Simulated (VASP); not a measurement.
# Pt (Fm-3m) in VASP: notebook

Pt is run at these levels: r2SCAN; tasks: relaxation of cell and atoms.

Program: VASP 6.6.1. These are calculated values, not measurements. Logs are shortened: lines on timing, memory, paths and dates and some standing lists are left out, and cuts for length are marked.

## Step 1: The cell of the first run

Symmetry: Fm-3m, No. 225, cubic system. Conventional cell: a = 3.965 Å, b = 3.965 Å, c = 3.965 Å, α = 90.00°, β = 90.00°, γ = 90.00°. Within 3.7 Å of Pt (site symmetry m-3m) lie 12 Pt at 2.80 Å.

## Step 2: Relaxation of cell and atoms, r2SCAN, target pressure -2 GPa, at which the enthalpy is minimised

File POSCAR:

```
Pt
1.0
    0.0000000000      1.9827362815      1.9827362815
    1.9827362815      0.0000000000      1.9827362815
    1.9827362815      1.9827362815      0.0000000000
Pt
1
Direct
    0.0000000000      0.0000000000      0.0000000000
```

File INCAR.step1:

```
PREC = Accurate
ENCUT = 600
ISMEAR = 0
SIGMA = 0.1
LREAL = F
LASPH = T
NELM = 100
GGA = PE
ALGO = Normal
EDIFF = 1E-4
LWAVE = T
LCHARG = F
```

File INCAR.step2:

```
PREC = Accurate
ENCUT = 600
EDIFF = 1E-7
ISMEAR = 0
SIGMA = 0.1
LREAL = F
LASPH = T
NELM = 100
ALGO = Normal
ISIF = 3
LWAVE = F
LCHARG = F
METAGGA = R2SCAN
LMIXTAU = T
IBRION = 2
NSW = 70
EDIFFG = -0.008
PSTRESS = -20.0
ISTART = 1
```

File KPOINTS:

```
regular mesh
0
Gamma
  18 18 18
```

Potentials or basis: VASP PAW PBE potentials, release 64 (Pt).

Started as:

```console
$ cat potpaw_PBE.64/Pt/POTCAR > POTCAR
$ cp INCAR.step1 INCAR
$ mpirun -np 1 vasp_std > vasp.out
$ cp INCAR.step2 INCAR
$ mpirun -np 1 vasp_std > vasp.out
```

OUTCAR:

```text
PREC = Accurate
   ENCUT = 600
   EDIFF = 1E-7
   ISMEAR = 0
   LREAL = F
   LASPH = T
   NELM = 100
   ISIF = 3
   METAGGA = R2SCAN
   IBRION = 2
   NSW = 70
   EDIFFG = -0.008
   PSTRESS = -20.0
   ISTART = 1

 ion  position               nearest neighbor table
   1  0.000  0.000  0.000-

  LATTYP: Found a face centered cubic cell.
 ALAT       =     3.9654725630

  Lattice vectors:

 A1 = (   0.0000000000,   1.9827362815,   1.9827362815)
 A2 = (   1.9827362815,   0.0000000000,   1.9827362815)
 A3 = (   1.9827362815,   1.9827362815,   0.0000000000)

Analysis of symmetry for initial positions (statically):
=====================================================================
 Subroutine PRICEL returns:
 Original cell was already a primitive cell.

 Routine SETGRP: Setting up the symmetry group for a
 face centered cubic supercell.

 Subroutine GETGRP returns: Found 48 space group operations
 (whereof 48 operations were pure point group operations)
 out of a pool of 48 trial point group operations.

The static configuration has the point symmetry O_h .

Analysis of symmetry for dynamics (positions and initial velocities):
=====================================================================
 Subroutine PRICEL returns:
 Original cell was already a primitive cell.

 Routine SETGRP: Setting up the symmetry group for a
 face centered cubic supercell.

 Subroutine GETGRP returns: Found 48 space group operations
 (whereof 48 operations were pure point group operations)
 out of a pool of 48 trial point group operations.

The dynamic configuration has the point symmetry O_h .

 Subroutine INISYM returns: Found 48 space group operations
 (whereof 48 operations are pure point group operations),
 and found     1 'primitive' translations

----------------------------------------------------------------------------------------

                                     Primitive cell

  volume of cell :      15.5892

  direct lattice vectors                    reciprocal lattice vectors
     0.000000000  1.982736282  1.982736282    -0.252176754  0.252176754  0.252176754
     1.982736282  0.000000000  1.982736282     0.252176754 -0.252176754  0.252176754
     1.982736282  1.982736282  0.000000000     0.252176754  0.252176754 -0.252176754

  length of vectors
     2.804012540  2.804012540  2.804012540     0.436782951  0.436782951  0.436782951

[... 91 lines left out ...]
   EMIN   =  10.00;   EMAX   =-10.00  energy-range for DOS
   EFERMI =   0.00;   METHOD = LEGACY
   ISMEAR =     0;   SIGMA  =   0.10  broadening in eV -4-tet -1-fermi 0-gaus
   EFERMI_NEDOS =   21; number of points for ismear=-14 and -15
   IALGO  =     38    algorithm
   IMIX   =      4    mixing-type and parameters
     AMIX     =   0.40;   BMIX     =  1.00
     AMIX_MAG =   1.60;   BMIX_MAG =  1.00
  volume/ion in A,a.u.               =      15.59       105.20
  Fermi-wavevector in a.u.,A,eV,Ry     =   1.411887  2.668079 27.122185  1.993424
  Thomas-Fermi vector in A             =   2.533692
   LORBIT       =      0    0 simple, 1 ext, 2 COOP (PROOUT), +10 PAW based schemes
   METAGGA = R2SCAN    functional components
   LHFCALC =     F    Hartree Fock is set to
   AEXX    =    0.0000 exact exchange contribution
   IVDW    =     0    specifies the selected vdW correction
   LEPSILON=     F    determine dielectric tensor
   LRPA    =     F    only Hartree local field effects (RPA)
 conjugate gradient relaxation of ions
 non-spin polarized calculation
 Gauss-broadening in eV      SIGMA  =   0.10
  energy-cutoff  :      600.00
  volume of cell :       15.59
 maximum number of plane-waves:       534
   NGX = 11   NGY = 11   NGZ = 11

--------------------------------------- Ionic step        1  -------------------------------------------

 number of electron      10.0000002 magnetization

 Free energy of the ion-electron system (eV)
  ---------------------------------------------------
  ext. energy  EPLUGINS =         0.00000000
  ---------------------------------------------------
  free energy    TOTEN  =       -51.49744150 eV

  energy without entropy =      -51.48682678  energy(sigma->0) =      -51.49213414

------------------------ aborting loop because EDIFF is reached ----------------------------------------

  FORCE on cell =-STRESS in cart. coord.  units (eV):
  Direction    XX          YY          ZZ          XY          YZ          ZX
  --------------------------------------------------------------------------------------
  -------------------------------------------------------------------------------------
  Total       -0.4168110     -0.4168110     -0.4168110      0.0000000     -0.0000000      0.0000000
  in kB      -42.8375758    -42.8375758    -42.8375758      0.0000000     -0.0000000      0.0000000
  external PRESSURE =     -22.8375758 kB  Pullay stress =     -20.0000000 kB
[... 61 lines left out ...]
--------------------------------------- Ionic step        3  -------------------------------------------

 number of electron      10.0000001 magnetization

 Free energy of the ion-electron system (eV)
  ---------------------------------------------------
  ext. energy  EPLUGINS =         0.00000000
  ---------------------------------------------------
  free energy    TOTEN  =       -51.50019507 eV

  energy without entropy =      -51.48971494  energy(sigma->0) =      -51.49495501

 E-fermi :  10.5574     XC(G=0): -14.4647

 val. band max:       10.5549897826   @ k =   0.3889   0.1667   0.0000
 cond. band min:      10.5574906446   @ k =  -0.2778   0.3889   0.1667
 fundamental gap:      0.0025008620
 Fermi energy:        10.5574002673

 k-point     1 :       0.0000    0.0000    0.0000
  band No.  band energies     occupation
      1       0.3394      2.00000
      2       6.7903      2.00000
      3       6.7903      2.00000
      4       6.7903      2.00000
      5       8.8684      2.00000
      6       8.8684      2.00000
      7      26.1032      0.00000
      8      31.1321      0.00000
      9      31.1321      0.00000
[... 265 lines left out ...]
 k-point    24 :      -0.2222    0.0556    0.0000
  band No.  band energies     occupation
      1       2.4160      2.00000
      2       6.3194      2.00000
      3       7.1708      2.00000
      4       7.2358      2.00000
      5       8.7067      2.00000
      6       9.3835      2.00000
      7      24.8899      0.00000
      8      27.9462      0.00000
      9      32.3743      0.00000

 [... further k-points ...]

------------------------ aborting loop because EDIFF is reached ----------------------------------------

  FORCE on cell =-STRESS in cart. coord.  units (eV):
  Direction    XX          YY          ZZ          XY          YZ          ZX
  --------------------------------------------------------------------------------------
  -------------------------------------------------------------------------------------
  Total       -0.1928017     -0.1928017     -0.1928017      0.0000000     -0.0000000      0.0000000
  in kB      -19.9935481    -19.9935481    -19.9935481      0.0000000     -0.0000000      0.0000000
  external PRESSURE =       0.0064519 kB  Pullay stress =     -20.0000000 kB
[... 20 lines left out ...]
  energy  without entropy=      -51.4897149435  energy(sigma->0) =      -51.49495501

  enthalpy is  TOTEN    =       -51.6930589571 eV   P V=       -0.1928638830

 reached required accuracy - stopping structural energy minimisation
```

Wall time 3 min (1 thread of Intel Xeon Platinum 8259CL at 2.50GHz (Skylake/Cascade Lake), shared host); peak memory 0.18 GiB.

What came out:

| Quantity | Value |
| --- | --- |
| Free energy | -51.5002 eV |
| Relaxed volume | 15.45 Å³/atom |
| Relaxed cell | a = 2.796 Å, b = 2.796 Å, c = 2.796 Å, α = 60.00°, β = 60.00°, γ = 60.00° |
| Space group after relaxing (to 0.1 Å) | Fm-3m (No. 225) |
| Energy change on relaxing (the run minimises the enthalpy) | -2.8 meV/atom |
| Ionic steps | 3 |
| Pressure after relaxing | -2.0 GPa |
| Band gap on the k mesh | zero (bands 5 and 6 overlap by 2.28 eV) |

Step by step:
```csv
step,energy change (eV),largest force (eV/Å),pressure (GPa),volume (Å³)
1,0.0000,0.0000,-4.28,15.59
2,-0.0002,0.0000,4.54,15.09
3,-0.0028,0.0000,-2.00,15.45
```

Final structure:
```
CELL_PARAMETERS angstrom
0.00000 1.97682 1.97682
1.97682 0.00000 1.97682
1.97682 1.97682 0.00000
ATOMIC_POSITIONS crystal
Pt 0.00000 0.00000 0.00000
```

Levels at points of the mesh, in eV from the Fermi level:
| k point | band 3 | band 4 | band 5 | band 6 | band 7 | band 8 |
| --- | --- | --- | --- | --- | --- | --- |
| (0.00, 0.00, 0.00) | -3.77 | -3.77 | -1.69 | -1.69 | 15.55 | 20.57 |
| (0.50, 0.00, 0.00) | -3.86 | -0.20 | 0.02 | 0.02 | 5.97 | 15.19 |
| (0.50, 0.50, 0.00) | -0.06 | 0.50 | 0.50 | 1.99 | 9.07 | 11.94 |

Caveat: the cell is relaxed towards a set pressure, so the run minimises the enthalpy, not the energy; the PAW data sets were made with another functional, which shifts forces and pressure a little; spin-orbit coupling is left out, which moves the levels of the heavy elements.

## Step 3: Relaxation of cell and atoms, r2SCAN

File POSCAR:

```
Pt
1.0
    0.0000000000      3.9402207623     -3.9402207623
    3.9402207623      3.9402207623      0.0000000000
    3.9402207623      0.0000000000     -3.9402207623
Pt
8
Direct
    0.5000000000      0.0000000000      0.5000000000
    0.5000000000      0.5000000000      0.5000000000
    0.0000000000      0.0000000000      0.5000000000
    0.0000000000      0.5000000000      0.5000000000
    0.5000000000      0.0000000000      0.0000000000
    0.5000000000      0.5000000000      0.0000000000
    0.0000000000      0.0000000000      0.0000000000
    0.0000000000      0.5000000000      0.0000000000
```

File INCAR.step1:

```
SYSTEM = Pt
  ALGO = Normal
  EDIFF = 1E-4
  ENCUT = 600
  GGA = PE
  ISMEAR = 0
  KPAR = 4
  LASPH = .TRUE.
  LCHARG = .FALSE.
  LREAL = .FALSE.
  LWAVE = .TRUE.
  NELM = 100
  PREC = Accurate
  SIGMA = 0.1
```

File INCAR.step2:

```
SYSTEM = Pt
  ALGO = Normal
  EDIFF = 1E-7
  EDIFFG = -0.015
  ENCUT = 600
  IBRION = 2
  ISIF = 3
  ISMEAR = 0
  ISTART = 1
  KPAR = 4
  LASPH = .TRUE.
  LCHARG = .FALSE.
  LMIXTAU = .TRUE.
  LREAL = .FALSE.
  LWAVE = .FALSE.
  METAGGA = R2SCAN
  NELM = 100
  NSW = 80
  PREC = Accurate
  SIGMA = 0.1
```

File KPOINTS:

```
k-points
0
G
  8 8 8
  0 0 0
```

Potentials or basis: VASP PAW PBE potentials, release 64 (Pt).

Started as:

```console
$ cat potpaw_PBE.64/Pt/POTCAR > POTCAR
$ cp INCAR.step1 INCAR
$ mpirun -np 4 vasp_std > vasp.out
$ cp INCAR.step2 INCAR
$ mpirun -np 4 vasp_std > vasp.out
```

It took 26 min on 4 MPI ranks of Oxide Virtual Turin-like, shared host; peak memory 0.43 GiB.

Results (log left out):

- Free energy: -412.0187 eV
- Relaxed volume: 15.33 Å³/atom
- Relaxed cell: a = 5.576 Å, b = 5.576 Å, c = 5.576 Å, α = 60.00°, β = 60.00°, γ = 60.00°
- Space group after relaxing (to 0.1 Å): Fm-3m (No. 225)
- Energy gained by relaxing: 0.1 meV/atom
- Ionic steps: 3
- Pressure after relaxing: 0.0 GPa
- Band gap on the k mesh: zero (bands 40 and 41 overlap by 0.84 eV)

The path:
```
step  energy change (eV)  largest force (eV/Å)  pressure (GPa)  volume (Å³)
   1              0.0000                0.0000            0.63       122.35
   2              0.0038                0.0000           -1.72       123.41
   3             -0.0005                0.0000            0.02       122.62
```

Final structure:
```xyz
8
Lattice="0.0000 3.9431 -3.9431 3.9431 3.9431 0.0000 3.9431 0.0000 -3.9431" Properties=species:S:1:pos:R:3 pbc="T T T"
Pt    1.9716    1.9716   -3.9431
Pt    3.9431    3.9431   -3.9431
Pt    1.9716    0.0000   -1.9716
Pt    3.9431    1.9716   -1.9716
Pt    0.0000    1.9716   -1.9716
Pt    1.9716    3.9431   -1.9716
Pt    0.0000    0.0000    0.0000
Pt    1.9716    1.9716    0.0000
```

Levels at points of the mesh, in eV from the Fermi level:
```csv
k point,band 38,band 39,band 40,band 41,band 42,band 43
"(0.00, 0.00, 0.00)",0.05,0.05,0.53,0.53,0.53,0.53
"(0.50, 0.00, 0.00)",0.18,0.18,0.18,0.18,0.18,3.21
"(0.50, 0.50, 0.00)",-1.71,-0.91,-0.91,0.53,0.53,1.96
```

Caveat: the PAW data sets were made with another functional, which shifts forces and pressure a little; spin-orbit coupling is left out, which moves the levels of the heavy elements.
